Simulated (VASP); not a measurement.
Runs of VASP 6.6.1 on Hf3N2. The structure is trigonal, space group R-3m (No. 166). The conventional cell has a = 3.199 Å, b = 3.199 Å, c = 23.265 Å, α = 90.00°, β = 90.00°, γ = 120.00°. Hf (site symmetry 3m) has 3 N at 2.29 Å and 12 Hf at 3.12 to 3.21 Å within 3.3 Å. Within 3.0 Å of Hf (site symmetry -3m) lie 6 N at 2.24 Å. N (site symmetry 3m) has 6 Hf at 2.24 to 2.29 Å within 3.0 Å. 

```tsv
k mesh	smearing	gap on the mesh (eV)	pressure (GPa)	largest force (eV/Å)
6 × 6 × 6	gaussian 0.01 eV	none	-3.8	0.35
3 × 3 × 3	gaussian 0.1 eV	none	-2.8	0.34
6 × 6 × 6, shifted	gaussian 0.1 eV	none	-3.8	0.33
6 × 6 × 6	gaussian 0.4 eV	none	-3.7	0.44
6 × 6 × 6	gaussian 0.2 eV	none	-3.7	0.37
6 × 6 × 6	gaussian 0.05 eV	none	-3.8	0.34
12 × 12 × 12	gaussian 0.01 eV	none	(a)	0.31
1 × 1 × 1	gaussian 0.1 eV	-	23.9	4.03
```

Alike in all rows: task single point; level PBEsol; potentials or basis VASP PAW PBE potentials, release 64 (Hf_pv, N); no spin polarisation; cell as given; cutoff (eV) 520.

Task: Fill in the values left out.

Result: (a) -3.6.

Caveats: some runs use coarse meshes; the PAW data sets were made with another functional, which shifts forces and pressure a little; spin-orbit coupling is left out, which moves the levels of the heavy elements; so wide a smearing shifts energies and pressures (at least some runs); the cell stands under tension (at least some runs).

A k mesh can miss the band edges, and the runs leave out spin-orbit coupling on Hf.

A gap of «none» marks levels without a gap at the run's occupations.

Time and hardware: 8 timed runs behind this (PBEsol single point; inputs of 5 atoms) took 34 s to 22 min of wall time each (median 3.6 min), on one MPI rank of Intel Xeon Platinum 8488C (Sapphire Rapids). Launch command of the longest: `mpirun -np 1 vasp_std > vasp.out`. The hosts were shared with other jobs, which can slow a run.
